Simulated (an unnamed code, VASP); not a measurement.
# SiO in VASP and in the unnamed code

```
Si O
1.0
     4.77643    0.00000    0.00000
     0.00000    4.77643    0.00000
     0.00000    0.00000    4.77643
Si O
4 4
Direct
  0.03088 0.03088 0.03088
  0.46912 0.96912 0.53088
  0.53088 0.46912 0.96912
  0.96912 0.53088 0.46912
  0.83344 0.83344 0.83344
  0.66656 0.16656 0.33344
  0.33344 0.66656 0.16656
  0.16656 0.33344 0.66656
```

Alike in both runs: functional PBE; k mesh 4 × 4 × 4; occupations gaussian, width 0.1 eV; no spin polarisation.

The unnamed code relaxed the structure, and its values are those at the end. VASP's run is a single point on that final structure, the one shown.

|  | VASP | unnamed code |
| --- | --- | --- |
| version | VASP 6.6.1 | unnamed code |
| potentials or method | VASP PAW PBE potentials, release 64 (Si, O) | scalar-relativistic, plane waves, PAW |
| plane-wave cutoff (eV) | 520 | 420 |
| valence electrons in the cell | 40 | 40 |

The unnamed code gave:

| Property | Result |
| --- | --- |
| gap on the k mesh at the Fermi level (eV) | 1.88 |
| least direct gap on the mesh (eV) | 2.10 |
| pressure (GPa) | 0.2 |
| rms of the force components (eV/Å) | 0.005 |

Q: Estimate VASP's values.

A: gap on the k mesh at the Fermi level (eV): 1.89; least direct gap on the mesh (eV): 2.10; pressure (GPa): 0.3; rms of the force components (eV/Å): 0.071.

How long it took:

|  | VASP | unnamed code |
| --- | --- | --- |
| wall time | not given | 18 s |
| run on | 1 core | 1 thread |
| processor | Intel Xeon 6975P-C (Granite Rapids) | Intel Xeon 6975P-C (Granite Rapids) |
| launch command | `mpirun -np 1 vasp_std > vasp.out` | `dft run input.yaml --threads 1 --pin off --max-ram 2560MiB --backend cpu --events-out ev --progress --plain --runs-dir out` |

Each time is that of a single run on a shared host, so it is rough. The unnamed code's time covers its whole relaxation, of 15 steps. The unnamed code was a development build. These times show the scale of the cost.
